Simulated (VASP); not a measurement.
Runs of VASP 6.6.1 on AcAs. The structure is that of space group F-43m (No. 216), or close to it. The cells are those of the table. 

```tsv
level	cell	k mesh	gap on the mesh (eV)	pressure (GPa)
PBE	a = 5.148 Å, angles 60.0°, 2 atoms	8 × 8 × 8	1.03	-3.0
PBE	a = 4.985 Å, angles 60.0°, 2 atoms	4 × 4 × 4	1.10	0.0
PBE	a = 5.111 Å, angles 60.0°, 2 atoms	4 × 4 × 4	1.04	-2.5
PBEsol	a = 4.987 Å, angles 60.0°, 2 atoms	8 × 8 × 8	0.98	-1.4
PBE	a = 5.047 Å, angles 60.0°, 2 atoms	8 × 8 × 8	1.07	(b)
PBE	a = 4.894 Å, angles 60.0°, 2 atoms	8 × 8 × 8	1.12	2.4
PBE	a = 4.920 Å, angles 60.0°, 2 atoms	8 × 8 × 8	1.12	1.7
PBE	a = 5.019 Å, angles 60.0°, 2 atoms	6 × 6 × 6	1.09	(a)
PBE	a = 4.954 Å, angles 60.0°, 2 atoms	8 × 8 × 8	1.11	0.8
PBE	a = 4.893 Å, angles 60.0°, 2 atoms	6 × 6 × 6	1.13	2.4
PBEsol	a = 4.986 Å, angles 60.0°, 2 atoms	6 × 6 × 6	0.99	-1.4
PBE	a = 4.992 Å, angles 60.0°, 2 atoms	6 × 6 × 6	1.10	-0.1
```

Alike in all rows: task single point; potentials or basis VASP PAW PBE potentials, release 64 (Ac, As); no spin polarisation; cutoff (eV) 500; smearing gaussian 0.05 eV.

Task: Fill in the values left out.

Result: (a) -0.7; (b) -1.3.

Caveats: spin-orbit coupling is left out, which moves the levels of the heavy elements; the PAW data sets were made with another functional, which shifts forces and pressure a little (at least some runs); the cell stands under tension (at least some runs).

A k mesh can miss the band edges, and the runs leave out spin-orbit coupling on Ac, As.

Wall time of the runs with 2 atoms in the input: PBE single point (10 runs), 22 s to 1.8 min each; PBEsol single point (2 runs), 38 to 72 s each. They ran on one MPI rank of AMD EPYC 7R43 (Zen 3) or Intel Xeon 8259CL. Launch command: `mpirun -np 1 vasp_std > vasp.out`. This isn't a like-for-like benchmark. The hosts were shared with other jobs, which can slow a run.
